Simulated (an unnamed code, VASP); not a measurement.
## One calculation of Te, two programs

```xyz
1
Lattice="0.0000 2.4194 2.4194 2.4194 0.0000 2.4194 2.4194 2.4194 0.0000" Properties=species:S:1:pos:R:3 pbc="T T T"
Te    0.0000    0.0000    0.0000
```

Alike in both runs: functional PBE; k mesh 11 × 11 × 11; occupations fermi-dirac, width 0.1 eV; no spin polarisation.

The unnamed code relaxed the structure, and its values are those at the end. VASP's run is a single point on that final structure, the one shown.

```csv
,VASP,unnamed code
version,VASP 6.6.1,unnamed code
potentials or method,"VASP PAW PBE potentials, release 64 (Te)","plane waves (420 eV) with PAW, scalar-relativistic"
plane-wave cutoff (eV),520,420
valence electrons in the cell,6,16
```

|  | VASP | unnamed code | unnamed code less VASP |
| --- | --- | --- | --- |
| pressure (GPa) | -0.1 | 0.0 | +0.09 |

VASP's potentials hold 6 valence electrons a cell and the unnamed code's 16, so a difference there can come from the potentials and not from the codes.

Spin-orbit coupling is off throughout.
